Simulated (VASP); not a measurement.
# Pd: elastic constants with LDA

Crystal: Pd.

```
Pd
1.0
     0.00000    1.90249    1.90249
     1.90249    0.00000    1.90249
     1.90249    1.90249    0.00000
Pd
1
Cartesian
  0.0000 0.0000 0.0000
```

```yaml
Program: VASP 6.6.1
Task: elastic constants
Functional: LDA
Potentials_or_basis: VASP PAW LDA potentials, release 64 (Pd)
Cutoff: 600 eV
k_mesh: 24 × 24 × 24
Occupations: fermi-dirac, width 0.1 eV
Spin: no spin polarisation
Dipole_correction: no
Ions_in_elastic_constants: relaxed
Further_INCAR_settings: ALGO = Normal; EDIFF = 1e-08; IBRION = 6; POTIM = 0.015; NSW = 1; ISIF = 3
```

* Elastic constants C11, C12, C44: 316, 238, 106 GPa
* Voigt bulk modulus: 264 GPa

Elastic tensor in Voigt notation (GPa, in the Cartesian axes of the cell as first typed):
```
316 238 238   0   0   0
238 316 238   0   0   0
238 238 316   0   0   0
  0   0   0 106   0   0
  0   0   0   0 106   0
  0   0   0   0   0 106
```

Clamped-ion elastic tensor (GPa):
```
316 238 238   0   0   0
238 316 238   0   0   0
238 238 316   0   0   0
  0   0   0 106   0   0
  0   0   0   0 106   0
  0   0   0   0   0 106
```

Wall time 24 min on 1 thread of Intel(R) Xeon(R) Platinum 8488C (Sapphire Rapids) (shared host), peak memory 1.1 GiB.

Pressure term: the cell is under a pressure of 7.2 GPa, the mean of the first three numbers on the first "in kB" line of OUTCAR. By convention, VASP's IBRION = 6 tables give the curvature of the energy in logarithmic strain, while the moduli and stability follow from the slopes of stress against strain. In a stressed cell the two differ by the pressure in the nine constants of the upper-left block (C11, C12, …, C33). So 7.2 GPa was added to those nine, and the others, such as C44, are unchanged. That makes C11 316 GPa in place of 309, and the Voigt bulk modulus 264 GPa in place of 257.

Caveat: the cell is under stress, which shifts elastic constants.
